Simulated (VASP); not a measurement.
**HoSb2: single point with PBE**

Crystal: HoSb2.

```
Ho Sb
1.0
     1.67150   -2.89500    0.00000
     1.67150    2.89500    0.00000
     0.00000    0.00000    7.84000
Ho Sb
1 2
Cartesian
  0.0000 0.0000 0.0000
  0.8357 1.4475 2.6656
  0.8357 -1.4475 5.1744
```

- Program: VASP 6.6.1
- Task: single point
- Functional: PBE
- Potentials or basis: VASP PAW PBE potentials, release 64 (Ho, Sb)
- Cutoff: 600 eV
- k mesh: 8 × 8 × 4
- Occupations: gaussian, width 0.05 eV
- Spin: collinear spin, ferromagnetic start
- Starting moments: [4.0, 0.0, 0.0] μB
- Dipole correction: no
- Further INCAR settings: ALGO = Normal; EDIFF = 1e-06; NBANDS = 26

```
Pressure                                              : 6.6 GPa
Largest force                                         : 0.926 eV/Å
Net moment                                            : 3.68 μB per cell
Site moments                                          : Ho +3.56; Sb +0.01 μB
Valence electrons inside the program's atomic spheres : Ho 18.60; Sb 2.41
```

Forces on the atoms (eV/Å):
```
Ho   0.000  0.000  0.000
Sb   0.000  0.000 -0.926
Sb   0.000  0.000  0.926
```

Stress tensor (GPa, compression positive):
```
10.25  0.00  0.00
 0.00  8.06  0.00
 0.00  0.00  1.47
```

Levels at points of the mesh, in eV from the Fermi level:
Spin up:
```csv
k point,band 14,band 15,band 16,band 17,band 18,band 19,band 20,band 21
"(0.00, 0.00, 0.00)",-2.38,-1.51,0.64,2.61,2.62,3.24,3.71,3.71
"(0.50, 0.00, 0.00)",-2.50,-2.48,-2.16,-0.85,-0.10,1.29,1.39,2.18
"(0.50, 0.50, 0.00)",-2.63,-2.53,-2.15,-1.33,0.14,0.46,2.21,2.82
"(0.00, 0.00, 0.50)",-2.55,-2.38,1.02,2.57,2.62,2.87,3.75,4.07
"(0.50, 0.00, 0.50)",-2.53,-2.48,-1.87,-1.22,0.30,1.12,1.63,2.79
"(0.50, 0.50, 0.50)",-2.64,-2.61,-2.53,-1.00,0.60,1.62,2.65,3.19
```
Spin down:
| k point | band 10 | band 11 | band 12 | band 13 | band 14 | band 15 | band 16 | band 17 | band 18 | band 19 |
| --- | --- | --- | --- | --- | --- | --- | --- | --- | --- | --- |
| (0.00, 0.00, 0.00) | -0.88 | -0.54 | -0.18 | 0.09 | 0.45 | 0.49 | 0.91 | 2.97 | 3.02 | 3.26 |
| (0.50, 0.00, 0.00) | -1.09 | -0.78 | -0.75 | -0.62 | -0.03 | 0.06 | 0.33 | 0.36 | 0.57 | 1.36 |
| (0.50, 0.50, 0.00) | -1.09 | -0.96 | -0.93 | -0.71 | 0.12 | 0.28 | 0.40 | 0.45 | 0.53 | 0.62 |
| (0.00, 0.00, 0.50) | -0.88 | -0.54 | -0.18 | 0.25 | 0.45 | 0.48 | 1.25 | 2.93 | 2.95 | 3.02 |
| (0.50, 0.00, 0.50) | -1.11 | -0.91 | -0.79 | -0.67 | 0.05 | 0.11 | 0.29 | 0.33 | 0.80 | 1.19 |
| (0.50, 0.50, 0.50) | -0.99 | -0.99 | -0.73 | -0.71 | 0.08 | 0.39 | 0.40 | 0.61 | 0.67 | 1.78 |

Run time: 35 min on 1 thread of Intel Xeon 8259CL (shared host), peak memory 0.45 GiB.

Caveat: the magnetic or orbital state may not be the lowest; the stress differs along the axes, from 1 to 10 GPa; spin-orbit coupling is left out, which moves the levels of the heavy elements; semilocal functionals describe open f shells poorly, which spoils levels, moments and volumes. The state reached can hang on the start; a lower one may exist.
